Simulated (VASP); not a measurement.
Write the native input for VASP 6.6.1 that does the following.

* Task: single point
* Functional: LDA
* Potentials or basis: VASP PAW LDA potentials, release 64 (Ti_sv, O)
* Cutoff: 520 eV
* k mesh: 13 × 13 × 13
* Occupations: fermi-dirac, width 0.08 eV
* Spin: no spin polarisation
* Dipole correction: no
* Further INCAR settings: ALGO = Normal; EDIFF = 1e-06; NBANDS = 33

The structure of TiO2 lies in POSCAR:

```
TiO2
1.0
   -1.8538667107      1.8538667107      4.6598911192
    1.8538667107     -1.8538667107      4.6598911192
    1.8538667107      1.8538667107     -4.6598911192
Ti O
2 4
Direct
    0.0000000000      0.0000000000      0.0000000000
    0.7500000000      0.2500000000      0.5000000000
    0.2066000000      0.2066000000      0.0000000000
    0.9566000000      0.4566000000      0.5000000000
    0.5434000000      0.0434000000      0.5000000000
    0.7934000000      0.7934000000      0.0000000000
```

The input as run:

INCAR

```
SYSTEM = TiO2
ALGO = Normal ; EDIFF = 1E-6
ENCUT = 520 ; ISIF = 2
ISMEAR = -1 ; LASPH = .True.
LCHARG = .False. ; LREAL = .False.
LWAVE = .False. ; NBANDS = 33
NELM = 80 ; PREC = Accurate
SIGMA = 0.08
```

KPOINTS

```
k-points
0
Gamma
  13 13 13
  0 0 0
```

Potentials or basis: VASP PAW LDA potentials, release 64 (Ti_sv, O).

Command:

```console
$ cat potpaw_LDA.64/Ti_sv/POTCAR potpaw_LDA.64/O/POTCAR > POTCAR
$ mpirun -np 1 vasp_std > vasp.out
```

It gave:

```json
{"Pressure": "10.4 GPa", "Largest force": "0.586 eV/Å", "Band gap on the k mesh": "2.17 eV (least direct gap 2.47 eV)"}
```

Caveat: the stress differs along the axes, from 9 to 14 GPa.

Run time: 8 min on 1 thread of Intel(R) Xeon(R) Platinum 8559C (Emerald Rapids) (shared host), peak memory 0.43 GiB.
